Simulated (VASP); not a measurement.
A run of VASP 6.6.1 is set up as follows.

File INCAR:

```
PREC = Accurate
ENCUT = 500
EDIFF = 1E-8
ISMEAR = -1
SIGMA = 0.05
LREAL = F
LASPH = T
NELM = 120
ALGO = Normal
ISIF = 3
LWAVE = F
LCHARG = F
GGA = CA
NBANDS = 8
IBRION = 6
NFREE = 2
POTIM = 0.015
NSW = 1
GGA_COMPAT = F
```

The input KPOINTS:

```
Automatic mesh
0
Gamma
  5 5 5
```

File POSCAR:

```
Sb
1.0
    3.4040068100      0.0000000000      0.0000000000
    0.0000000000      3.4040068100      0.0000000000
    0.0000000000      0.0000000000      3.4040068100
Sb
1
Direct
    0.0000000000      0.0000000000      0.0000000000
```

Potentials or basis: VASP PAW LDA potentials, release 64 (Sb).

Run with:

```console
$ cat potpaw_LDA.64/Sb/POTCAR > POTCAR
$ mpirun -np 1 vasp_std > vasp.out
```

(1) What does it give for the elastic constants C11, C12, C44?

(2) Predict the Voigt bulk modulus.

## Answers

(1) -27, 21, 1 GPa.

(2) 5 GPa.

On the elastic constants: the cell is under a tension of 10.3 GPa (a pressure of −10.3 GPa), the mean of the first three numbers on the first "in kB" line of OUTCAR. By convention, VASP's IBRION = 6 tables give the curvature of the energy in logarithmic strain, while the moduli and stability follow from the slopes of stress against strain. In a stressed cell the two differ by the pressure in the nine constants of the upper-left block (C11, C12, …, C33). So 10.3 GPa was taken from those nine, and the others, such as C44, are unchanged. That makes C11 −27 GPa in place of −17, and the Voigt bulk modulus 5 GPa in place of 16.

Caveat: the k points lie up to 0.37 Å⁻¹ apart; the cell is under stress, which shifts elastic constants; the elastic tensor has a negative eigenvalue, so either the cell is unstable as it stands or the mesh is too thin.

Time and hardware: the LDA elastic-constant run behind this took 28 s on one MPI rank of Intel Xeon 6975P-C (Granite Rapids). The host was shared, so the time is rough.
